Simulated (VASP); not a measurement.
# HoHgF4 (P6/mmm) in VASP: relaxation of cell and atoms with PBE

Aim: the relaxation of cell and atoms of HoHgF4 with PBE.

Everything below comes from runs of VASP 6.6.1. Logs are shortened: lines on timing, memory, paths and dates and some standing lists are left out, and cuts for length are marked.

**1. The cell of the first run**

Symmetry: P6/mmm, No. 191, hexagonal system. Conventional cell: a = 4.129 Å, b = 4.129 Å, c = 9.364 Å, α = 90.00°, β = 90.00°, γ = 120.00°. Ho (site symmetry 6/mmm) has 2 F at 2.00 Å within 2.7 Å. Hg (site symmetry 6/mmm) has 8 F at 2.38 to 2.68 Å within 3.1 Å. F (site symmetry 6mm) has 1 Ho at 2.00 Å and 1 Hg at 2.68 Å within 2.7 Å. F (site symmetry -6m2) has 3 F at 2.38 Å and 3 Hg at 2.38 Å within 3.1 Å.

The cell was generated, and may not be a known phase.

**2. Relaxation of cell and atoms, PBE**

File INCAR:

```
PREC     = Accurate       # precision mode
ENCUT    = 600            # plane-wave cutoff, eV
EDIFF    = 1E-7           # SCF threshold, eV
ISMEAR   = 0              # smearing method
SIGMA    = 0.1            # smearing width, eV
LREAL    = F              # projectors in reciprocal space
LASPH    = T              # aspherical terms in the spheres
NELM     = 200            # most SCF steps
ALGO     = Normal         # electronic algorithm
ISIF     = 3              # what is computed and relaxed
LWAVE    = F              # write WAVECAR
LCHARG   = F              # write CHGCAR
GGA      = PE             # functional
IBRION   = 2              # ionic algorithm
NSW      = 100            # ionic steps
EDIFFG   = -0.01          # ionic threshold
GGA_COMPAT= F            
NELMIN   = 4            
LMAXMIX  = 6              # l up to which the mixer works
```

File KPOINTS:

```
regular mesh
0
Gamma
  12 12 4
```

File POSCAR:

```
HoHgF4
1.0
    4.1290413251      0.0000000000      0.0000000000
   -2.0645206626      3.5758546808      0.0000000000
    0.0000000000      0.0000000000      9.3641714873
Ho Hg F
1 1 4
Direct
    0.0000000000      0.0000000000      0.5000000000
    0.0000000000      0.0000000000      0.0000000000
    0.0000000000      0.0000000000      0.7137368595
    0.0000000000      0.0000000000      0.2862631405
    0.3333333333      0.6666666667      0.0000000000
    0.6666666667      0.3333333333      0.0000000000
```

Potentials or basis: VASP PAW PBE potentials, release 64 (Ho_3, Hg, F), 4f in core.

The run is started by

```bash
$ cat potpaw_PBE.64/Ho_3/POTCAR potpaw_PBE.64/Hg/POTCAR potpaw_PBE.64/F/POTCAR > POTCAR
$ mpirun -np 1 vasp_std > vasp.out
```

OUTCAR:

```text
PREC = Accurate
   ENCUT = 600
   EDIFF = 1E-7
   ISMEAR = 0
   LREAL = F
   LASPH = T
   NELM = 200
   ISIF = 3
   GGA = PE
   IBRION = 2
   NSW = 100
   EDIFFG = -0.01
   NELMIN = 4

 ion  position               nearest neighbor table
   1  0.000  0.000  0.500-   3 2.00   4 2.00
   2  0.000  0.000  0.000-   5 2.38   6 2.38   6 2.38   5 2.38   6 2.38   5 2.38   3 2.68   4 2.68

   3  0.000  0.000  0.714-   1 2.00   2 2.68
   4  0.000  0.000  0.286-   1 2.00   2 2.68
   5  0.333  0.667  0.000-   2 2.38   2 2.38   2 2.38
   6  0.667  0.333  0.000-   2 2.38   2 2.38   2 2.38

  LATTYP: Found a hexagonal cell.
 ALAT       =     4.1290413251
 C/A-ratio  =     2.2678803020

  Lattice vectors:

 A1 = (   4.1290413251,   0.0000000000,   0.0000000000)
 A2 = (  -2.0645206626,   3.5758546808,   0.0000000000)
 A3 = (   0.0000000000,   0.0000000000,   9.3641714873)

Analysis of symmetry for initial positions (statically):
=====================================================================
 Subroutine PRICEL returns:
 Original cell was already a primitive cell.

 Routine SETGRP: Setting up the symmetry group for a
 hexagonal supercell.

 Subroutine GETGRP returns: Found 24 space group operations
 (whereof 24 operations were pure point group operations)
 out of a pool of 24 trial point group operations.

The static configuration has the point symmetry D_6h.

Analysis of symmetry for dynamics (positions and initial velocities):
=====================================================================
 Subroutine PRICEL returns:
 Original cell was already a primitive cell.

 Routine SETGRP: Setting up the symmetry group for a
 hexagonal supercell.

 Subroutine GETGRP returns: Found 24 space group operations
 (whereof 24 operations were pure point group operations)
 out of a pool of 24 trial point group operations.

The dynamic configuration has the point symmetry D_6h.

 Subroutine INISYM returns: Found 24 space group operations
 (whereof 24 operations are pure point group operations),
 and found     1 'primitive' translations

----------------------------------------------------------------------------------------

                                     Primitive cell

  volume of cell :     138.2606

  direct lattice vectors                    reciprocal lattice vectors
     4.129041325  0.000000000  0.000000000     0.242186968  0.139826711  0.000000000
    -2.064520663  3.575854681  0.000000000     0.000000000  0.279653423  0.000000000
     0.000000000  0.000000000  9.364171487     0.000000000  0.000000000  0.106790014

  length of vectors
     4.129041325  4.129041325  9.364171487     0.279653423  0.279653423  0.106790014

  position of ions in fractional coordinates (direct lattice)
     0.000000000  0.000000000  0.500000000
     0.000000000  0.000000000  0.000000000
     0.000000000  0.000000000  0.713736860
     0.000000000  0.000000000  0.286263140
     0.333333333  0.666666667  0.000000000
     0.666666667  0.333333333  0.000000000

  ion indices of the primitive-cell ions
   primitive index   ion index
                 1           1
                 2           2
                 3           3
                 4           4
                 5           5
                 6           6

----------------------------------------------------------------------------------------

 KPOINTS: regular mesh

Automatic generation of k-mesh.
 Grid dimensions read from file:
 generate k-points for:   12   12    4

 Generating k-lattice:

  Cartesian coordinates                     Fractional coordinates (reciprocal lattice)
     0.020182247  0.011652226  0.000000000     0.083333333 -0.000000000  0.000000000
     0.000000000  0.023304452  0.000000000     0.000000000  0.083333333  0.000000000
     0.000000000  0.000000000  0.026697503     0.000000000  0.000000000  0.250000000

  Length of vectors
     0.023304452  0.023304452  0.026697503

  Shift w.r.t. Gamma in fractional coordinates (k-lattice)
     0.000000000  0.000000000  0.000000000

 Subroutine IBZKPT returns following result:
 ===========================================

 Found     57 irreducible k-points:

 Following reciprocal coordinates:
            Coordinates               Weight
  0.000000  0.000000  0.000000      1.000000
  0.083333  0.000000  0.000000      6.000000
  0.166667  0.000000  0.000000      6.000000
  0.250000  0.000000  0.000000      6.000000
  0.333333  0.000000  0.000000      6.000000
  0.416667 -0.000000  0.000000      6.000000
[... 16 lines left out ...]
  0.250000  0.000000  0.250000     12.000000
  0.333333  0.000000  0.250000     12.000000
 [... further k-points ...]
   k-points           NKPTS =     57   k-points in BZ     NKDIM =     57   number of bands    NBANDS=     29
   number of dos      NEDOS =    301   number of ions     NIONS =      6
   total plane-waves  NPLWV = 103680
   dimension x,y,z NGX =    36 NGY =   36 NGZ =   80
   dimension x,y,z NGXF=    72 NGYF=   72 NGZF=  160
   ions per type =               1   1   4
   NGX,Y,Z   is equivalent  to a cutoff of  14.49, 14.49, 14.20 a.u.
   NGXF,Y,Z  is equivalent  to a cutoff of  28.99, 28.99, 28.41 a.u.
 SYSTEM =  unknown system
   PREC   = accura    normal or accurate (medium, high low for compatibility)
   ISTART =      0    job   : 0-new  1-cont  2-samecut
   ICHARG =      2    charge: 1-file 2-atom 10-const
   ISPIN  =      1    spin polarized calculation?
   LNONCOLLINEAR =      F non collinear calculations
   LSORBIT =      F    spin-orbit coupling
   LASPH  =      T    aspherical Exc in radial PAW
   ENCUT  =  600.0 eV  44.10 Ry    6.64 a.u.   8.25  8.25 18.70*2*pi/ulx,y,z
   NELM   =    200;   NELMIN=  4; NELMDL= -5     # of ELM steps
   EDIFF  = 0.1E-06   stopping-criterion for ELM
   LREAL  =      F    real-space projection
   EDIFFG = -.1E-01   stopping-criterion for IOM
   NSW    =    100    number of steps for IOM
   IBRION =      2    ionic relax: 0-MD 1-quasi-New 2-CG
   NFREE  =      1    steps in history (QN), initial steepest desc. (CG)
   ISIF   =      3    stress and relaxation
   ISYM   =      2    0-nonsym 1-usesym 2-fastsym
   POTIM  = 0.5000    time-step for ionic-motion
   TEBEG  =    0.0;   TEEND  =   0.0 temperature during run
   PSTRESS=    0.0 pullay stress
   NELECT =      49.0000    total number of electrons
   NUPDOWN=      -1.0000    fix difference up-down
   EMIN   =  10.00;   EMAX   =-10.00  energy-range for DOS
   EFERMI =   0.00;   METHOD = LEGACY
   ISMEAR =     0;   SIGMA  =   0.10  broadening in eV -4-tet -1-fermi 0-gaus
   EFERMI_NEDOS =   21; number of points for ismear=-14 and -15
   IALGO  =     38    algorithm
   IMIX   =      4    mixing-type and parameters
     AMIX     =   0.40;   BMIX     =  1.00
     AMIX_MAG =   1.60;   BMIX_MAG =  1.00
  volume/ion in A,a.u.               =      23.04       155.50
  Fermi-wavevector in a.u.,A,eV,Ry     =   1.158530  2.189305 18.261635  1.342192
  Thomas-Fermi vector in A             =   2.295132
   LORBIT       =      0    0 simple, 1 ext, 2 COOP (PROOUT), +10 PAW based schemes
   GGA     = PE    functional components
   LHFCALC =     F    Hartree Fock is set to
   AEXX    =    0.0000 exact exchange contribution
   IVDW    =     0    specifies the selected vdW correction
   LEPSILON=     F    determine dielectric tensor
   LRPA    =     F    only Hartree local field effects (RPA)
 conjugate gradient relaxation of ions
 non-spin polarized calculation
 Gauss-broadening in eV      SIGMA  =   0.10
  energy-cutoff  :      600.00
  volume of cell :      138.26
 maximum number of plane-waves:      4644
 NGX is ok and might be reduce to    36
   NGX = 17   NGY = 17   NGZ = 37

--------------------------------------- Ionic step        1  -------------------------------------------

 number of electron      49.0000015 magnetization

 Free energy of the ion-electron system (eV)
  ---------------------------------------------------
  ext. energy  EPLUGINS =         0.00000000
  ---------------------------------------------------
  free energy    TOTEN  =       -22.68463349 eV

  energy without entropy =      -22.66220427  energy(sigma->0) =      -22.67341888

------------------------ aborting loop because EDIFF is reached ----------------------------------------

  FORCE on cell =-STRESS in cart. coord.  units (eV):
  Direction    XX          YY          ZZ          XY          YZ          ZX
  --------------------------------------------------------------------------------------
  -------------------------------------------------------------------------------------
  Total        0.1003116      0.1003116      1.3597597     -0.0000000     -0.0000000      0.0000000
  in kB        1.1624206      1.1624206     15.7570272     -0.0000000     -0.0000000      0.0000000
  external PRESSURE =       6.0272895 kB  Pullay stress =       0.0000000 kB
[... 265 lines left out ...]
  energy  without entropy=      -22.6674762896  energy(sigma->0) =      -22.67875589

--------------------------------------- Ionic step        8  -------------------------------------------

 number of electron      49.0000010 magnetization

 Free energy of the ion-electron system (eV)
  ---------------------------------------------------
  ext. energy  EPLUGINS =         0.00000000
  ---------------------------------------------------
  free energy    TOTEN  =       -22.69018057 eV

  energy without entropy =      -22.66760065  energy(sigma->0) =      -22.67889061

 E-fermi :  -1.4127     XC(G=0):  -7.8245

 val. band max:       -1.4213893147   @ k =   0.5000   0.0000   0.5000
 cond. band min:      -1.3571228015   @ k =   0.4167  -0.0000   0.2500
 fundamental gap:      0.0642665133
 Fermi energy:        -1.4126812880

 k-point     1 :       0.0000    0.0000    0.0000
  band No.  band energies     occupation
      1     -26.7408      2.00000
      2     -25.7746      2.00000
      3     -25.7746      2.00000
      4     -23.7957      2.00000
      5     -22.6365      2.00000
      6     -22.0185      2.00000
[... 757 lines left out ...]
     28       2.0144      0.00000
     29       2.3402      0.00000

 [... further k-points ...]

------------------------ aborting loop because EDIFF is reached ----------------------------------------

  FORCE on cell =-STRESS in cart. coord.  units (eV):
  Direction    XX          YY          ZZ          XY          YZ          ZX
  --------------------------------------------------------------------------------------
  -------------------------------------------------------------------------------------
  Total       -0.0009130     -0.0009130     -0.0288586      0.0000000      0.0000000      0.0000000
  in kB       -0.0105574     -0.0105574     -0.3336978      0.0000000      0.0000000      0.0000000
  external PRESSURE =      -0.1182709 kB  Pullay stress =       0.0000000 kB
[... 21 lines left out ...]
  FREE ENERGIE OF THE ION-ELECTRON SYSTEM (eV)
  ---------------------------------------------------
  free  energy   TOTEN  =       -22.6901805723 eV

  energy  without entropy=      -22.6676006536  energy(sigma->0) =      -22.67889061

 reached required accuracy - stopping structural energy minimisation
```

Run time: 27 min. Hardware: 1 thread of Intel Xeon Platinum 8375C at 2.90GHz (Ice Lake), shared host; peak memory 0.53 GiB.

What came out:

```yaml
Free_energy: -22.6902 eV
Relaxed_volume: 23.09 Å³/atom
Relaxed_cell: a = 4.132 Å, b = 4.132 Å, c = 9.369 Å, α = 90.00°, β = 90.00°, γ = 120.00°
Space_group_after_relaxing_to_0.1_Å: P6/mmm (No. 191)
Energy_gained_by_relaxing: 0.9 meV/atom
Ionic_steps: 8
Pressure_after_relaxing: 0.0 GPa
Band_gap_on_the_k_mesh: zero (an odd number of electrons rules out a gap without spin polarisation)
```

Step by step:
| step | energy change (eV) | largest force (eV/Å) | pressure (GPa) | volume (Å³) |
| --- | --- | --- | --- | --- |
| 1 | 0.0000 | 0.3547 | 0.60 | 138.26 |
| 2 | 0.0073 | 0.4519 | -0.91 | 140.00 |
| 3 | -0.0051 | 0.0207 | -0.02 | 138.93 |
| 4 | -0.0051 | 0.0273 | 0.02 | 138.91 |
| 5 | -0.0052 | 0.0252 | -0.02 | 138.95 |
| 6 | -0.0053 | 0.0216 | -0.07 | 139.02 |
| 7 | -0.0054 | 0.0165 | -0.05 | 138.90 |
| 8 | -0.0055 | 0.0004 | -0.01 | 138.56 |

Final structure:
```
CELL_PARAMETERS angstrom
4.13241 0.00000 0.00000
-2.06621 3.57877 0.00000
0.00000 0.00000 9.36903
ATOMIC_POSITIONS crystal
Ho 0.00000 0.00000 0.50000
Hg 0.00000 0.00000 0.00000
F 0.00000 0.00000 0.71531
F 0.00000 0.00000 0.28469
F 0.33333 0.66667 0.00000
F 0.66667 0.33333 0.00000
```

Levels at points of the mesh, in eV from the Fermi level:
```csv
k point,band 21,band 22,band 23,band 24,band 25,band 26,band 27,band 28,band 29
"(0.00, 0.00, 0.00)",-1.49,-1.49,-1.09,-0.74,-0.74,1.23,2.10,2.10,4.45
"(0.50, 0.00, 0.00)",-1.65,-1.52,-1.38,-0.01,0.09,2.24,3.61,3.93,4.14
"(0.00, 0.00, 0.50)",-1.49,-1.49,-1.09,-0.74,-0.74,1.35,2.10,2.10,4.69
"(0.50, 0.00, 0.50)",-1.65,-1.53,-1.38,-0.01,0.09,2.24,3.61,4.01,4.14
```

Caveat: spin-orbit coupling is left out, which moves the levels of the heavy elements; the 4f electrons are frozen in the core, so they carry no moment and show no levels; an odd number of electrons without spin polarisation forces a metal; a magnetic or distorted state may lie lower; the run has no spin polarisation.

The gap in the log of VASP goes by the Fermi energy; the results here count the filled bands.